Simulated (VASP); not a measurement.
Wanted: the native input for a VASP 6.6.1 run.

```yaml
Task: single point
Functional: r2SCAN
Potentials_or_basis: VASP PAW PBE potentials, release 64 (Cd, Se)
Cutoff: 520 eV
k_mesh: 8 × 8 × 8
Occupations: fermi-dirac, width 0.02 eV
Spin: non-collinear spin, zero start, spin-orbit coupling
Starting_moments: "[[0.0, 0.0, 0.0], [0.0, 0.0, 0.0]] μB"
Dipole_correction: no
Further_INCAR_settings: ALGO = Normal; EDIFF = 1e-07; NBANDS = 30
```

CdSe:

```
Cd Se
1.0
     0.00000    2.94507    2.94507
     2.94507    0.00000    2.94507
     2.94507    2.94507    0.00000
Cd Se
1 1
Direct
  0.00000 0.00000 0.00000
  0.25000 0.25000 0.25000
```

This cell differs from its parent crystal: strain -4.0%.

One way to write it, as run:

POSCAR

```
CdSe
1.0
    0.0000000000      2.9450697268      2.9450697268
    2.9450697268      0.0000000000      2.9450697268
    2.9450697268      2.9450697268      0.0000000000
Cd Se
1 1
Direct
    0.0000000000      0.0000000000      0.0000000000
    0.2500000000      0.2500000000      0.2500000000
```

INCAR.step1

```
SYSTEM = CdSe
PREC = Accurate ; ENCUT = 520
ISMEAR = -1 ; SIGMA = 0.02
LREAL = .False. ; LASPH = .True.
NELM = 150 ; LNONCOLLINEAR = .True.
MAGMOM = 0 0 0 0 0 0 ; LSORBIT = .True.
GGA_COMPAT = .False. ; NBANDS = 30
GGA = PE ; ALGO = Normal
EDIFF = 1E-4 ; LWAVE = .True.
LCHARG = .False.
```

INCAR.step2

```
SYSTEM = CdSe
PREC = Accurate ; ENCUT = 520
EDIFF = 1E-7 ; ISMEAR = -1
SIGMA = 0.02 ; LREAL = .False.
LASPH = .True. ; NELM = 150
ALGO = Normal ; ISIF = 2
LWAVE = .False. ; LCHARG = .False.
LNONCOLLINEAR = .True. ; MAGMOM = 0 0 0 0 0 0
LORBIT = 11 ; LSORBIT = .True.
GGA_COMPAT = .False. ; LORBMOM = .True.
METAGGA = R2SCAN ; LMIXTAU = .True.
NBANDS = 30 ; ISTART = 1
```

KPOINTS

```
Automatic mesh
0
Gamma
  8 8 8
  0 0 0
```

Potentials or basis: VASP PAW PBE potentials, release 64 (Cd, Se).

Run with:

```bash
$ cat potpaw_PBE.64/Cd/POTCAR potpaw_PBE.64/Se/POTCAR > POTCAR
$ cp INCAR.step1 INCAR
$ mpirun -np 1 vasp_ncl > vasp.out
$ cp INCAR.step2 INCAR
$ mpirun -np 1 vasp_ncl > vasp.out
```

Results of the run:

- Pressure: 8.7 GPa
- Net moment: 0.00 μB per cell
- Valence electrons inside the program's atomic spheres: Cd 10.39; Se 3.97

Caveat: the cell differs from its parent crystal (strain -4.0%); the cell stands under pressure; the structure was generated, so it needn't be the stable form of CdSe; the PAW data sets were made with another functional, which shifts forces and pressure a little.

It took 13 min on 1 thread of Intel(R) Xeon(R) Platinum 8259CL CPU @ 2.50GHz (Skylake/Cascade Lake) (shared host), peak memory 0.42 GiB.
